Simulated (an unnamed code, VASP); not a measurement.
**Two plane-wave programs on B**

```
CELL_PARAMETERS angstrom
1.88144 -1.81459 0.00000
1.88144 1.81459 0.00000
-1.68450 0.00000 8.06045
ATOMIC_POSITIONS crystal
B 0.00000 0.00000 0.50000
B 0.00000 0.00000 0.00000
B 0.44605 0.10809 0.37247
B 0.89191 0.55395 0.12753
B 0.55395 0.89191 0.62753
B 0.10809 0.44605 0.87247
B 0.56447 0.43553 0.75000
B 0.43553 0.56447 0.25000
```

Alike in both runs: task relaxation of cell and atoms; functional PBE; k mesh 6 × 6 × 2; occupations gaussian, width 0.1 eV; no spin polarisation.

```csv
,VASP,unnamed code
version,VASP 6.6.1,unnamed code
potentials or method,"VASP PAW PBE potentials, release 64 (B), cutoff 600 eV","scalar-relativistic, plane waves, PAW"
valence electrons in the cell,24,24
```

The unnamed code gave:

- gap on the k mesh at the Fermi level, each at its own relaxed structure (eV): none
- relaxed volume (Å³/atom): 8.10
- relaxed cell length with the largest relative difference (Å): 7.943

Question: Estimate VASP's values.

Answer: gap on the k mesh at the Fermi level, each at its own relaxed structure (eV): none; relaxed volume (Å³/atom): 8.03; relaxed cell length with the largest relative difference (Å): 7.827.

A gap of «none» marks a metal or a gap that the smearing closes.

The k mesh is coarse, so the values compare programs but aren't converged. Noted on VASP's run: the volume moved by over 15 %.

Run times:

- unnamed code: 22 s of wall time on 1 thread of an Arm Neoverse V1, started by `dft run input.yaml --threads 1 --pin off --max-ram 2560MiB --backend cpu --events-out ev --progress --plain --runs-dir out`.

Each run was timed once on a host shared with other jobs, which can slow it. The unnamed code's time covers its whole relaxation, of 11 steps. The unnamed code was a development build.
